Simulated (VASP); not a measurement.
# TiCo (Pm-3m) in VASP: single point with PBE+D3(BJ)

Aim: the single point of TiCo with PBE+D3(BJ).

Program: VASP 6.6.1. These are calculated values, not measurements. Logs are shortened: lines on timing, memory, paths and dates and some standing lists are left out, and cuts for length are marked.

**1. The cell of the first run**

The structure is cubic, space group Pm-3m (No. 221). Conventional cell: a = 2.940 Å, b = 2.940 Å, c = 2.940 Å, α = 90.00°, β = 90.00°, γ = 90.00°. Within 3.4 Å of Co (site symmetry m-3m) lie 8 Ti at 2.55 Å and 6 Co at 2.94 Å. Within 3.4 Å of Ti (site symmetry m-3m) lie 8 Co at 2.55 Å and 6 Ti at 2.94 Å.

**2. Single point, PBE+D3(BJ)**

The input, INCAR:

```
SYSTEM = TiCo
  PREC = Accurate
  ENCUT = 600
  EDIFF = 1E-6
  ISMEAR = 0
  SIGMA = 0.1
  LREAL = .False.
  LASPH = .True.
  NELM = 120
  ALGO = Normal
  ISIF = 2
  LWAVE = .False.
  LCHARG = .True.
  GGA = PE
  IVDW = 12
  LELF = .True.
  LVHAR = .True.
  NBANDS = 18
  GGA_COMPAT = .False.
```

The input, KPOINTS:

```
Automatic mesh
0
Gamma
  6 6 6
  0 0 0
```

The input, POSCAR:

```
TiCo
1.0
    2.9400000000      0.0000000000      0.0000000000
    0.0000000000      2.9400000000      0.0000000000
    0.0000000000      0.0000000000      2.9400000000
Co Ti
1 1
Direct
    0.0000000000      0.0000000000      0.0000000000
    0.5000000000      0.5000000000      0.5000000000
```

Potentials or basis: VASP PAW PBE potentials, release 64 (Co, Ti_sv).

Run with:

```console
$ cat potpaw_PBE.64/Co/POTCAR potpaw_PBE.64/Ti_sv/POTCAR > POTCAR
$ mpirun -np 1 vasp_std > vasp.out
```

OUTCAR:

```text
SYSTEM = TiCo
   PREC = Accurate
   ENCUT = 600
   EDIFF = 1E-6
   ISMEAR = 0
   LREAL = .False.
   LASPH = .True.
   NELM = 120
   ISIF = 2
   GGA = PE
   IVDW = 12
 IVDW          = 12

 ion  position               nearest neighbor table
   1  0.000  0.000  0.000-   2 2.55   2 2.55   2 2.55   2 2.55   2 2.55   2 2.55   2 2.55   2 2.55

   2  0.500  0.500  0.500-   1 2.55   1 2.55   1 2.55   1 2.55   1 2.55   1 2.55   1 2.55   1 2.55

  LATTYP: Found a simple cubic cell.
 ALAT       =     2.9400000000

  Lattice vectors:

 A1 = (   2.9400000000,   0.0000000000,   0.0000000000)
 A2 = (   0.0000000000,   2.9400000000,   0.0000000000)
 A3 = (   0.0000000000,   0.0000000000,   2.9400000000)

Analysis of symmetry for initial positions (statically):
=====================================================================
 Subroutine PRICEL returns:
 Original cell was already a primitive cell.

 Routine SETGRP: Setting up the symmetry group for a
 simple cubic supercell.

 Subroutine GETGRP returns: Found 48 space group operations
 (whereof 48 operations were pure point group operations)
 out of a pool of 48 trial point group operations.

The static configuration has the point symmetry O_h .

Analysis of symmetry for dynamics (positions and initial velocities):
=====================================================================
 Subroutine PRICEL returns:
 Original cell was already a primitive cell.

 Routine SETGRP: Setting up the symmetry group for a
 simple cubic supercell.

 Subroutine GETGRP returns: Found 48 space group operations
 (whereof 48 operations were pure point group operations)
 out of a pool of 48 trial point group operations.

The dynamic configuration has the point symmetry O_h .

 Subroutine INISYM returns: Found 48 space group operations
 (whereof 48 operations are pure point group operations),
 and found     1 'primitive' translations

----------------------------------------------------------------------------------------

                                     Primitive cell

  volume of cell :      25.4122

  direct lattice vectors                    reciprocal lattice vectors
     2.940000000  0.000000000  0.000000000     0.340136054  0.000000000  0.000000000
     0.000000000  2.940000000  0.000000000     0.000000000  0.340136054  0.000000000
     0.000000000  0.000000000  2.940000000     0.000000000  0.000000000  0.340136054

[... 75 lines left out ...]
   LASPH  =      T    aspherical Exc in radial PAW
   ENCUT  =  600.0 eV  44.10 Ry    6.64 a.u.   5.87  5.87  5.87*2*pi/ulx,y,z
   NELM   =    120;   NELMIN=  2; NELMDL= -5     # of ELM steps
   EDIFF  = 0.1E-05   stopping-criterion for ELM
   LREAL  =      F    real-space projection
   EDIFFG = 0.1E-04   stopping-criterion for IOM
   NSW    =      0    number of steps for IOM
   IBRION =     -1    ionic relax: 0-MD 1-quasi-New 2-CG
   NFREE  =      0    steps in history (QN), initial steepest desc. (CG)
   ISIF   =      2    stress and relaxation
   ISYM   =      2    0-nonsym 1-usesym 2-fastsym
   POTIM  = 0.5000    time-step for ionic-motion
   TEBEG  =    0.0;   TEEND  =   0.0 temperature during run
   PSTRESS=    0.0 pullay stress
   NELECT =      21.0000    total number of electrons
   NUPDOWN=      -1.0000    fix difference up-down
   EMIN   =  10.00;   EMAX   =-10.00  energy-range for DOS
   EFERMI =   0.00;   METHOD = LEGACY
   ISMEAR =     0;   SIGMA  =   0.10  broadening in eV -4-tet -1-fermi 0-gaus
   EFERMI_NEDOS =   21; number of points for ismear=-14 and -15
   IALGO  =     38    algorithm
   IMIX   =      4    mixing-type and parameters
     AMIX     =   0.40;   BMIX     =  1.00
     AMIX_MAG =   1.60;   BMIX_MAG =  1.00
  volume/ion in A,a.u.               =      12.71        85.74
  Fermi-wavevector in a.u.,A,eV,Ry     =   1.536269  2.903127 32.111415  2.360122
  Thomas-Fermi vector in A             =   2.642941
   LORBIT       =      0    0 simple, 1 ext, 2 COOP (PROOUT), +10 PAW based schemes
   GGA     = PE    functional components
   LHFCALC =     F    Hartree Fock is set to
   AEXX    =    0.0000 exact exchange contribution
   IVDW    =    12    specifies the selected vdW correction
   LEPSILON=     F    determine dielectric tensor
   LRPA    =     F    only Hartree local field effects (RPA)
 non-spin polarized calculation
 Gauss-broadening in eV      SIGMA  =   0.10
  energy-cutoff  :      600.00
  volume of cell :       25.41
 maximum number of plane-waves:       868
 NGX is ok and might be reduce to    24

 number of electron      21.0000005 magnetization

 Free energy of the ion-electron system (eV)
  ---------------------------------------------------
  ext. energy  EPLUGINS =         0.00000000
  ---------------------------------------------------
  free energy    TOTEN  =       -15.65243104 eV

  energy without entropy =      -15.64031654  energy(sigma->0) =      -15.64637379

 E-fermi :  10.4264     XC(G=0): -12.8272

 val. band max:       10.3986256364   @ k =   0.5000   0.1667   0.0000
 cond. band min:      10.4970664640   @ k =   0.5000   0.3333   0.3333
 fundamental gap:      0.0984408276
 Fermi energy:        10.4263797351

 k-point     1 :       0.0000    0.0000    0.0000
  band No.  band energies     occupation
      1     -46.6668      2.00000
      2     -22.7399      2.00000
      3     -22.7399      2.00000
      4     -22.7399      2.00000
      5       2.6729      2.00000
      6       6.5241      2.00000
[... 397 lines left out ...]
      5       7.9867      2.00000
      6       7.9867      2.00000
[... 10 lines left out ...]
     17      19.2743      0.00000
     18      19.2743      0.00000

------------------------ aborting loop because EDIFF is reached ----------------------------------------

 Edisp (eV)   -1.12977

 E8    (eV) :    -0.5209

  FORCE on cell =-STRESS in cart. coord.  units (eV):
  Direction    XX          YY          ZZ          XY          YZ          ZX
  --------------------------------------------------------------------------------------
  -------------------------------------------------------------------------------------
  Total      -0.23272    -0.23272    -0.23272     0.00000     0.00000    -0.00000
  in kB     -14.67236   -14.67236   -14.67236     0.00000     0.00000    -0.00000
  external pressure =      -14.67 kB  Pullay stress =        0.00 kB

 VOLUME and BASIS-vectors are now :
 -----------------------------------------------------------------------------
  energy-cutoff  :      600.00
  volume of cell :       25.41
      direct lattice vectors                 reciprocal lattice vectors
     2.940000000  0.000000000  0.000000000     0.340136054  0.000000000  0.000000000
     0.000000000  2.940000000  0.000000000     0.000000000  0.340136054  0.000000000
     0.000000000  0.000000000  2.940000000     0.000000000  0.000000000  0.340136054

 POSITION                                       TOTAL-FORCE (eV/Angst)
 -----------------------------------------------------------------------------------
      0.00000      0.00000      0.00000         0.000000      0.000000      0.000000
      1.47000      1.47000      1.47000         0.000000      0.000000      0.000000
 -----------------------------------------------------------------------------------
    total drift:                                0.000000      0.000000     -0.000000

  FREE ENERGIE OF THE ION-ELECTRON SYSTEM (eV)
  ---------------------------------------------------
  free  energy   TOTEN  =       -16.7822033199 eV

  energy  without entropy=      -16.7700888202  energy(sigma->0) =      -16.77614607
```

OSZICAR:

```text
N       E                     dE             d eps       ncg     rms          rms(c)
DAV:   1     0.177372424490E+03    0.17737E+03   -0.10958E+04   728   0.160E+03
DAV:   2    -0.307759892688E+01   -0.18045E+03   -0.17431E+03   730   0.372E+02
DAV:   3    -0.172878520407E+02   -0.14210E+02   -0.13982E+02  1108   0.991E+01
DAV:   4    -0.178950811400E+02   -0.60723E+00   -0.60304E+00   892   0.161E+01
DAV:   5    -0.179146190926E+02   -0.19538E-01   -0.19535E-01   874   0.300E+00    0.135E+01
DAV:   6    -0.159557157878E+02    0.19589E+01   -0.84548E+00   778   0.414E+01    0.544E+00
DAV:   7    -0.186094886376E+02   -0.26538E+01   -0.19762E+01   928   0.375E+01    0.235E+01
DAV:   8    -0.156539622111E+02    0.29555E+01   -0.12512E+01   900   0.314E+01    0.199E+00
DAV:   9    -0.156828464395E+02   -0.28884E-01   -0.21638E-01   812   0.410E+00    0.213E+00
DAV:  10    -0.156541786327E+02    0.28668E-01   -0.75653E-02   956   0.325E+00    0.538E-01
DAV:  11    -0.156530397776E+02    0.11389E-02   -0.34946E-03   874   0.578E-01    0.301E-01
DAV:  12    -0.156524487502E+02    0.59103E-03   -0.14632E-03   952   0.290E-01    0.645E-02
DAV:  13    -0.156524440651E+02    0.46851E-05   -0.74746E-05   770   0.782E-02    0.476E-02
DAV:  14    -0.156524339750E+02    0.10090E-04   -0.23219E-05   854   0.542E-02    0.156E-02
DAV:  15    -0.156524311363E+02    0.28386E-05   -0.45616E-06   782   0.168E-02    0.439E-03
DAV:  16    -0.156524310440E+02    0.92288E-07   -0.42952E-07   372   0.732E-03
   1 F= -.16782203E+02 E0= -.16776146E+02  d E =-.121145E-01
```

Run time: 14 s. Hardware: 1 thread of Intel Xeon (Emerald Rapids), shared host; peak memory 0.15 GiB.

What came out:

```
Free energy                : -16.7822 eV
Pressure                   : -1.5 GPa
Band gap on the k mesh     : zero (an odd number of electrons rules out a gap without spin polarisation)
Dispersion energy per atom : -0.565 eV
```

Caveat: the run has no spin polarisation.

The gap in the log of VASP goes by the Fermi energy; the results here count the filled bands.